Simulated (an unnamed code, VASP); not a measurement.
## CaPd3 in VASP and in the unnamed code

```
Ca Pd
1.0
     2.11268   -2.11268   -3.97733
     2.11268   -2.11268    3.97733
    -4.22536   -4.22536    0.00000
Ca Pd
2 6
Direct
  0.00000 0.00000 0.00000
  0.50000 0.50000 0.50000
  0.50000 0.00000 0.75000
  0.00000 0.50000 0.25000
  0.00000 0.50000 0.75000
  0.50000 0.00000 0.25000
  0.50000 0.50000 0.00000
  0.00000 0.00000 0.50000
```

Alike in both runs: task single point; functional PBE; k mesh 4 × 4 × 4; occupations gaussian, width 0.2 eV; no spin polarisation.

|  | VASP | unnamed code |
| --- | --- | --- |
| version | VASP 6.6.1 | unnamed code |
| potentials or method | VASP PAW PBE potentials, release 64 (Ca_sv, Pd) | scalar-relativistic, plane waves, PAW |
| plane-wave cutoff (eV) | 520 | 420 |
| valence electrons in the cell | 80 | 128 |

|  | VASP | unnamed code | unnamed code less VASP |
| --- | --- | --- | --- |
| gap on the k mesh at the Fermi level (eV) | none | none | - |
| pressure (GPa) | 0.1 | 0.0 | -0.11 |
| traceless stress, the component that is largest in VASP (GPa) | -0.09 | -0.09 | +0.001 |

A gap of «none» marks a metal or a gap that the smearing closes. VASP's potentials hold 80 valence electrons a cell and the unnamed code's 128, so a difference there can come from the potentials and not from the codes.

How long it took:

|  | VASP | unnamed code |
| --- | --- | --- |
| wall time | not given | 5.1 s |
| run on | 1 core | 1 thread |
| processor | Intel Xeon 6975P-C (Granite Rapids) | Intel Xeon 6975P-C (Granite Rapids) |
| launch command | `mpirun -np 1 vasp_std > vasp.out` | `dft run input.yaml --threads 1 --pin off --max-ram 3072MiB --backend cpu --events-out ev --progress --plain --runs-dir out` |

Each time is that of a single run on a host shared with other jobs, which can slow it. A run may also have computed things that aren't shown. The unnamed code was a development build.
